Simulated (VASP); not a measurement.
A run of VASP 6.6.1 is set up as follows.

Contents of POSCAR:

```
SnS2
1.0
    3.8591705169      0.0000000000      0.0000000000
   -1.9295852585      3.3421397051      0.0000000000
    0.0000000000      0.0000000000      5.6599613011
Sn S
1 2
Direct
    0.0000000000      0.0000000000      0.0000000000
    0.3333333333      0.6666666667      0.2461743785
    0.6666666667      0.3333333333      0.7538256215
```

The input INCAR.step1:

```
PREC = Accurate
ENCUT = 550
ISMEAR = 0
SIGMA = 0.01
LREAL = F
LASPH = T
NELM = 120
NBANDS = 20
GGA = PE
ALGO = Normal
EDIFF = 1E-5
LWAVE = T
LCHARG = F
GGA_COMPAT = F
```

Contents of INCAR.step2:

```
PREC = Accurate
ENCUT = 550
EDIFF = 1E-6
ISMEAR = 0
SIGMA = 0.01
LREAL = F
LASPH = T
NELM = 120
ALGO = Normal
ISIF = 2
LWAVE = F
LCHARG = F
METAGGA = R2SCAN
LMIXTAU = T
NBANDS = 20
ISTART = 1
GGA_COMPAT = F
```

File KPOINTS:

```
Automatic mesh
0
Gamma
  12 12 4
```

Potentials or basis: VASP PAW PBE potentials, release 64 (Sn_d, S).

The run is started by

```bash
$ cat potpaw_PBE.64/Sn_d/POTCAR potpaw_PBE.64/S/POTCAR > POTCAR
$ cp INCAR.step1 INCAR
$ mpirun -np 1 vasp_std > vasp.out
$ cp INCAR.step2 INCAR
$ mpirun -np 1 vasp_std > vasp.out
```

Task: Predict the largest force.

Result: 0.034 eV/Å.

Task: Estimate the pressure.

Result: -3.9 GPa.

Task: Estimate the band gap on the k mesh.

Result: 0.94 eV.

Stress tensor (GPa, compression positive):
```
-6.27  0.00  0.00
 0.00 -6.27  0.00
 0.00  0.00  0.77
```

Caveat: the cell differs from its parent crystal (epitaxial xy strain +5.4%); the stress differs along the axes, from -6 to 1 GPa; the PAW data sets were made with another functional, which shifts forces and pressure a little; spin-orbit coupling is left out, which moves the levels of the heavy elements. A k mesh can miss the band edges.

Cost: the r2SCAN single point behind this (3 atoms in its input) needed 14 min on one MPI rank of Intel Xeon 8259CL. The host was shared, so the time is rough.
